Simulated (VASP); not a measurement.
Here is a VASP 6.6.1 calculation.

File INCAR:

```
PREC = Accurate ; ENCUT = 500
EDIFF = 1E-6 ; ISMEAR = -1
SIGMA = 0.05 ; LREAL = F
LASPH = T ; NELM = 120
ALGO = Normal ; ISIF = 2
LWAVE = F ; LCHARG = F
GGA = PS ; IVDW = 13
NBANDS = 16 ; GGA_COMPAT = F
```

File KPOINTS:

```
regular mesh
0
Gamma
  7 7 7
```

POSCAR

```
AgI
1.0
    0.0000000000      3.1960867038      3.1960867038
    3.1960867038      0.0000000000      3.1960867038
    3.1960867038      3.1960867038      0.0000000000
I Ag
1 1
Direct
    0.7500000000      0.7500000000      0.7500000000
    0.0000000000      0.0000000000      0.0000000000
```

Potentials or basis: VASP PAW PBE potentials, release 64 (I, Ag).

Run with:

```sh
$ cat potpaw_PBE.64/I/POTCAR potpaw_PBE.64/Ag/POTCAR > POTCAR
$ mpirun -np 1 vasp_std > vasp.out
```

Q: Estimate the pressure.

A: -0.1 GPa.

Q: Estimate the band gap on the k mesh.

A: 1.20 eV.

Caveat: the PAW data sets were made with another functional, which shifts forces and pressure a little; spin-orbit coupling is left out, which moves the levels of the heavy elements. Expect the measured gap to be larger: semilocal functionals such as PBEsol lack the derivative discontinuity.

Time and hardware: the PBEsol+D4 single point behind this (2 atoms in its input) needed 41 s of wall time on one MPI rank of Intel Xeon 8259CL. The host was shared, so the time is rough.
